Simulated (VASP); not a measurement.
# CaCdO4 (P1) in VASP: single point with r2SCAN

Aim: the single point of CaCdO4 with r2SCAN.

Program: VASP 6.6.1. These are calculated values, not measurements. Logs are shortened: lines on timing, memory, paths and dates and some standing lists are left out, and cuts for length are marked.

## 1. The cell of the first run

The typed cell holds 12 atoms: a = 5.246 Å, b = 6.111 Å, c = 5.281 Å, α = 89.88°, β = 91.56°, γ = 89.94°.

## 2. Single point, r2SCAN

Input file POSCAR:

```
CaCdO4
1.0
    5.2459636100      0.0028397800     -0.0019134000
    0.0033089300      6.1105670200      0.0066785000
   -0.1421717700      0.0057024200      5.2791155500
Ca Cd O
2 2 8
Direct
    0.9904170000      0.1667950000      0.2480720000
    0.0077330000      0.8151050000      0.7456330000
    0.4963300000      0.3063950000      0.7600590000
    0.4960890000      0.6979660000      0.2411360000
    0.2356490000      0.3855860000      0.3754000000
    0.7549540000      0.3745230000      0.1220590000
    0.7602610000      0.6250950000      0.6186680000
    0.2476260000      0.6314580000      0.8819620000
    0.1917440000      0.0926190000      0.9369220000
    0.7886700000      0.0919170000      0.5352190000
    0.8075420000      0.9035970000      0.0533760000
    0.1904600000      0.9103960000      0.4600430000
```

Input file INCAR.step1:

```
ALGO = Normal ; EDIFF = 1E-4
ENCUT = 520 ; GGA = PE
ISMEAR = -1 ; LASPH = True
LCHARG = False ; LREAL = False
LWAVE = True ; NBANDS = 58
NELM = 100 ; PREC = Accurate
SIGMA = 0.1
```

Input file INCAR.step2:

```
ALGO = Normal ; EDIFF = 1E-6
ENCUT = 520 ; ISIF = 2
ISMEAR = -1 ; ISTART = 1
LASPH = True ; LCHARG = False
LMIXTAU = True ; LREAL = False
LWAVE = False ; METAGGA = R2SCAN
NBANDS = 58 ; NELM = 100
PREC = Accurate ; SIGMA = 0.1
```

Input file KPOINTS:

```
Automatic mesh
0
Gamma
  4 3 4
  0 0 0.5
```

Potentials or basis: VASP PAW PBE potentials, release 64 (Ca_sv, Cd, O).

Command:

```console
> cat potpaw_PBE.64/Ca_sv/POTCAR potpaw_PBE.64/Cd/POTCAR potpaw_PBE.64/O/POTCAR > POTCAR
> cp INCAR.step1 INCAR
> mpirun -np 1 vasp_std > vasp.out
> cp INCAR.step2 INCAR
> mpirun -np 1 vasp_std > vasp.out
```

OUTCAR:

```text
EDIFF = 1E-6
   ENCUT = 520
   ISIF = 2
   ISMEAR = -1
   ISTART = 1
   LASPH = True
   LREAL = False
   METAGGA = R2SCAN
   NELM = 100
   PREC = Accurate

 ion  position               nearest neighbor table
   1  0.990  0.167  0.248-   6 1.88  10 1.93   5 1.96   9 2.03  11 2.13  12 2.18
   2  0.008  0.815  0.746-   8 1.82   7 1.86  12 1.90  11 2.03   9 2.19  10 2.31
   3  0.496  0.306  0.760-   9 2.28   6 2.35  10 2.36   5 2.46   8 2.47   7 2.51   4 3.49   4 3.63

   4  0.496  0.698  0.241-  11 2.31   8 2.31  12 2.39   7 2.44   5 2.46   6 2.49   3 3.49   3 3.63

   5  0.236  0.386  0.375-   1 1.96   4 2.46   3 2.46
   6  0.755  0.375  0.122-   1 1.88   3 2.35   4 2.49
   7  0.760  0.625  0.619-   2 1.86   4 2.44   3 2.51
   8  0.248  0.631  0.882-   2 1.82   4 2.31   3 2.47
   9  0.192  0.093  0.937-   1 2.03   2 2.19   3 2.28
  10  0.789  0.092  0.535-   1 1.93   2 2.31   3 2.36
  11  0.808  0.904  0.053-   2 2.03   1 2.13   4 2.31
  12  0.190  0.910  0.460-   2 1.90   1 2.18   4 2.39

  LATTYP: Found a triclinic cell.
 ALAT       =     7.3415002995
 B/A-ratio  =     0.7145630339
 C/A-ratio  =     0.8323328089
 COS(alpha) =     0.0010824365
 COS(beta)  =     0.0023256308
 COS(gamma) =     0.6949356910

  Lattice vectors:

 A1 = (   5.1037918400,   0.0085422000,   5.2772021500)
 A2 = (   5.2459636100,   0.0028397800,  -0.0019134000)
 A3 = (   0.0033089300,   6.1105670200,   0.0066785000)

Analysis of symmetry for initial positions (statically):
=====================================================================
 Subroutine PRICEL returns:
 Original cell was already a primitive cell.

 Routine SETGRP: Setting up the symmetry group for a
 triclinic supercell.

 Subroutine GETGRP returns: Found  1 space group operations
 (whereof  1 operations were pure point group operations)
 out of a pool of  2 trial point group operations.

The static configuration has the point symmetry C_1 .

Analysis of symmetry for dynamics (positions and initial velocities):
=====================================================================
 Subroutine PRICEL returns:
 Original cell was already a primitive cell.

 Routine SETGRP: Setting up the symmetry group for a
 triclinic supercell.

 Subroutine GETGRP returns: Found  1 space group operations
 (whereof  1 operations were pure point group operations)
 out of a pool of  2 trial point group operations.

The dynamic configuration has the point symmetry C_1 .

 Subroutine INISYM returns: Found  1 space group operations
 (whereof  1 operations are pure point group operations),
 and found     1 'primitive' translations

----------------------------------------------------------------------------------------

                                     Primitive cell

  volume of cell :     169.2244

  direct lattice vectors                    reciprocal lattice vectors
     5.245963610  0.002839780 -0.001913400     0.190624680 -0.000108836  0.005133828
     0.003308930  6.110567020  0.006678500    -0.000088654  0.163651178 -0.000179161
    -0.142171770  0.005702420  5.279115550     0.000069204 -0.000207071  0.189427757

  length of vectors
     5.245964728  6.110571566  5.281032694     0.190693829  0.163651300  0.189427883

  position of ions in fractional coordinates (direct lattice)
     0.990417000  0.166795000  0.248072000
     0.007733000  0.815105000  0.745633000
     0.496330000  0.306395000  0.760059000
     0.496089000  0.697966000  0.241136000
     0.235649000  0.385586000  0.375400000
     0.754954000  0.374523000  0.122059000
     0.760261000  0.625095000  0.618668000
     0.247626000  0.631458000  0.881962000
     0.191744000  0.092619000  0.936922000
     0.788670000  0.091917000  0.535219000
     0.807542000  0.903597000  0.053376000
     0.190460000  0.910396000  0.460043000

  ion indices of the primitive-cell ions
   primitive index   ion index
                 1           1
                 2           2
                 3           3
                 4           4
                 5           5
                 6           6
                 7           7
                 8           8
                 9           9
                10          10
                11          11
                12          12

----------------------------------------------------------------------------------------

 KPOINTS: Automatic mesh

Automatic generation of k-mesh.
 Grid dimensions read from file:
 generate k-points for:    4    3    4

 Generating k-lattice:

  Cartesian coordinates                     Fractional coordinates (reciprocal lattice)
     0.047656170 -0.000027209  0.001283457     0.250000000 -0.000000000  0.000000000
    -0.000029551  0.054550393 -0.000059720     0.000000000  0.333333333  0.000000000
     0.000017301 -0.000051768  0.047356939     0.000000000  0.000000000  0.250000000

  Length of vectors
     0.047673457  0.054550433  0.047356971

  Shift w.r.t. Gamma in fractional coordinates (k-lattice)
     0.000000000  0.000000000  0.500000000

 Subroutine IBZKPT returns following result:
 ===========================================

 Found     24 irreducible k-points:

 Following reciprocal coordinates:
            Coordinates               Weight
  0.000000 -0.000000  0.125000      2.000000
  0.250000 -0.000000  0.125000      2.000000
  0.500000 -0.000000  0.125000      2.000000
 -0.250000  0.000000  0.125000      2.000000
  0.000000  0.333333  0.125000      2.000000
  0.250000  0.333333  0.125000      2.000000
[... 16 lines left out ...]
  0.500000 -0.333333  0.375000      2.000000
 -0.250000 -0.333333  0.375000      2.000000
   k-points           NKPTS =     24   k-points in BZ     NKDIM =     24   number of bands    NBANDS=     58
   number of dos      NEDOS =    301   number of ions     NIONS =     12
   total plane-waves  NPLWV =  76800
   dimension x,y,z NGX =    40 NGY =   48 NGZ =   40
   dimension x,y,z NGXF=    80 NGYF=   96 NGZF=   80
   ions per type =               2   2   8
   NGX,Y,Z   is equivalent  to a cutoff of  12.68, 13.06, 12.59 a.u.
   NGXF,Y,Z  is equivalent  to a cutoff of  25.35, 26.12, 25.18 a.u.
 SYSTEM =  unknown system
   PREC   = accura    normal or accurate (medium, high low for compatibility)
   ISTART =      1    job   : 0-new  1-cont  2-samecut
   ICHARG =      0    charge: 1-file 2-atom 10-const
   ISPIN  =      1    spin polarized calculation?
   LNONCOLLINEAR =      F non collinear calculations
   LSORBIT =      F    spin-orbit coupling
   LASPH  =      T    aspherical Exc in radial PAW
   ENCUT  =  520.0 eV  38.22 Ry    6.18 a.u.   9.75 11.36  9.82*2*pi/ulx,y,z
   NELM   =    100;   NELMIN=  2; NELMDL=  0     # of ELM steps
   EDIFF  = 0.1E-05   stopping-criterion for ELM
   LREAL  =      F    real-space projection
   EDIFFG = 0.1E-04   stopping-criterion for IOM
   NSW    =      0    number of steps for IOM
   IBRION =     -1    ionic relax: 0-MD 1-quasi-New 2-CG
   NFREE  =      0    steps in history (QN), initial steepest desc. (CG)
   ISIF   =      2    stress and relaxation
   ISYM   =      2    0-nonsym 1-usesym 2-fastsym
   POTIM  = 0.5000    time-step for ionic-motion
   TEBEG  =    0.0;   TEEND  =   0.0 temperature during run
   PSTRESS=    0.0 pullay stress
   NELECT =      92.0000    total number of electrons
   NUPDOWN=      -1.0000    fix difference up-down
   EMIN   =  10.00;   EMAX   =-10.00  energy-range for DOS
   EFERMI =   0.00;   METHOD = LEGACY
   ISMEAR =    -1;   SIGMA  =   0.10  broadening in eV -4-tet -1-fermi 0-gaus
   EFERMI_NEDOS =   21; number of points for ismear=-14 and -15
   IALGO  =     38    algorithm
   IMIX   =      4    mixing-type and parameters
     AMIX     =   0.40;   BMIX     =  1.00
     AMIX_MAG =   1.60;   BMIX_MAG =  1.00
  volume/ion in A,a.u.               =      14.10        95.17
  Fermi-wavevector in a.u.,A,eV,Ry     =   1.336133  2.524926 24.289828  1.785252
  Thomas-Fermi vector in A             =   2.464783
   LORBIT       =      0    0 simple, 1 ext, 2 COOP (PROOUT), +10 PAW based schemes
   METAGGA = R2SCAN    functional components
   LHFCALC =     F    Hartree Fock is set to
   AEXX    =    0.0000 exact exchange contribution
   IVDW    =     0    specifies the selected vdW correction
   LEPSILON=     F    determine dielectric tensor
   LRPA    =     F    only Hartree local field effects (RPA)
 non-spin polarized calculation
  energy-cutoff  :      520.00
  volume of cell :      169.22
 maximum number of plane-waves:      4580
 NGX is ok and might be reduce to    40
   NGX = 19   NGY = 23   NGZ = 19

 number of electron      91.9999997 magnetization

 Free energy of the ion-electron system (eV)
  ---------------------------------------------------
  ext. energy  EPLUGINS =         0.00000000
  ---------------------------------------------------
  free energy    TOTEN  =      -100.67189237 eV

  energy without entropy =      -99.97889025  energy(sigma->0) =     -100.32539131

 E-fermi :  -0.9949     XC(G=0): -10.5387

 val. band max:       -0.9965019466   @ k =  -0.2500  -0.3333   0.1250
 cond. band min:      -0.9947900007   @ k =   0.5000  -0.3333   0.3750
 fundamental gap:      0.0017119459
 Fermi energy:        -0.9949423209

 k-point     1 :       0.0000   -0.0000    0.1250
  band No.  band energies     occupation
      1     -37.4424      2.00000
      2     -37.3748      2.00000
      3     -20.5149      2.00000
      4     -20.3746      2.00000
      5     -20.1224      2.00000
      6     -19.7907      2.00000
[... 50 lines left out ...]
     57       9.7606      0.00000
     58      10.1292      0.00000

 k-point     2 :       0.2500   -0.0000    0.1250
  band No.  band energies     occupation
      1     -37.4422      2.00000
      2     -37.3747      2.00000
      3     -20.5126      2.00000
      4     -20.4094      2.00000
      5     -20.1140      2.00000
      6     -19.8040      2.00000
[... 50 lines left out ...]
     57       9.8493      0.00000
     58      10.1042      0.00000

 k-point     3 :       0.5000   -0.0000    0.1250
  band No.  band energies     occupation
      1     -37.4421      2.00000
      2     -37.3746      2.00000
      3     -20.5119      2.00000
      4     -20.4363      2.00000
      5     -20.1137      2.00000
      6     -19.8257      2.00000
[... 1216 lines left out ...]
      3     -20.5309      2.00000
      4     -20.3623      2.00000
      5     -20.2444      2.00000
      6     -19.8481      2.00000
[... 50 lines left out ...]
     57       9.8671      0.00000
     58      10.0728      0.00000

 k-point    24 :      -0.2500   -0.3333    0.3750
  band No.  band energies     occupation
      1     -37.4226      2.00000
      2     -37.3942      2.00000
      3     -20.5385      2.00000
      4     -20.3439      2.00000
      5     -20.2516      2.00000
      6     -19.8315      2.00000
[... 50 lines left out ...]
     57       9.9221      0.00000
     58      10.1488      0.00000

------------------------ aborting loop because EDIFF is reached ----------------------------------------

  FORCE on cell =-STRESS in cart. coord.  units (eV):
  Direction    XX          YY          ZZ          XY          YZ          ZX
  --------------------------------------------------------------------------------------
  -------------------------------------------------------------------------------------
  Total       16.5269233     13.0581126     15.8929901      0.2303623     -1.9890315     -0.3316864
  in kB      156.4730517    123.6311619    150.4711203      2.1810163    -18.8316859     -3.1403297
  external PRESSURE =     143.5251113 kB  Pullay stress =       0.0000000 kB

 VOLUME and BASIS-vectors are now :
 -----------------------------------------------------------------------------
  energy-cutoff  :      520.00
  volume of cell :      169.22
      direct lattice vectors                 reciprocal lattice vectors
     5.245963610  0.002839780 -0.001913400     0.190624680 -0.000108836  0.005133828
     0.003308930  6.110567020  0.006678500    -0.000088654  0.163651178 -0.000179161
    -0.142171770  0.005702420  5.279115550     0.000069204 -0.000207071  0.189427757

 POSITION                                       TOTAL-FORCE (eV/Angst)
 -----------------------------------------------------------------------------------
      5.16097      1.02344      1.30882         2.325905     -2.429775     -0.459780
     -0.06274      4.98503      3.94171        -2.226976      4.397777      0.981874
      2.49668      1.87799      4.01354         0.040213      0.629350     -0.319023
      2.57049      4.26775      1.27670         0.092536     -0.632349      0.267162
      1.18411      2.35896      1.98390         3.371030      2.907176      1.770350
      3.94435      2.29139      0.64542        -4.386160      3.857652     -2.309071
      3.90241      3.82537      3.26874        -4.899701     -3.974316     -2.546243
      1.17574      3.86430      4.65972         5.511868     -4.556249      3.060009
      0.87298      0.57184      4.94637         2.221276      0.428308     -1.695446
      4.06155      0.56696      2.82459        -3.074008     -0.418469      3.374115
      4.23174      5.52409      0.28627        -2.507053     -0.687435      1.442549
      0.93675      5.56620      2.43434         3.531070      0.478331     -3.566497
 -----------------------------------------------------------------------------------
    total drift:                                0.000811      0.001997     -0.001965

  FREE ENERGIE OF THE ION-ELECTRON SYSTEM (eV)
  ---------------------------------------------------
  free  energy   TOTEN  =      -100.6718923653 eV

  energy  without entropy=      -99.9788902501  energy(sigma->0) =     -100.32539131
```

Wall time 28 min (1 thread of Intel Xeon Platinum 8259CL at 2.50GHz (Skylake/Cascade Lake), shared host); peak memory 0.4 GiB.

Results:

| Quantity | Value |
| --- | --- |
| Free energy | -100.6719 eV |
| Pressure | 14.4 GPa |
| Largest force | 7.778 eV/Å |
| Band gap on the k mesh | zero (bands 46 and 47 overlap by 0.13 eV) |

Forces on the atoms (eV/Å):
```
Ca   2.326 -2.430 -0.460
Ca  -2.227  4.398  0.982
Cd   0.040  0.629 -0.319
Cd   0.093 -0.632  0.267
O    3.371  2.907  1.770
O   -4.386  3.858 -2.309
O   -4.900 -3.974 -2.546
O    5.512 -4.556  3.060
O    2.221  0.428 -1.695
O   -3.074 -0.418  3.374
O   -2.507 -0.687  1.443
O    3.531  0.478 -3.566
```

Stress tensor (GPa, compression positive):
```
15.65  0.22 -0.31
 0.22 12.36 -1.88
-0.31 -1.88 15.05
```

Caveat: the cell stands under pressure; semilocal functionals underestimate gaps, and a narrow one can read as zero; the PAW data sets were made with another functional, which shifts forces and pressure a little.
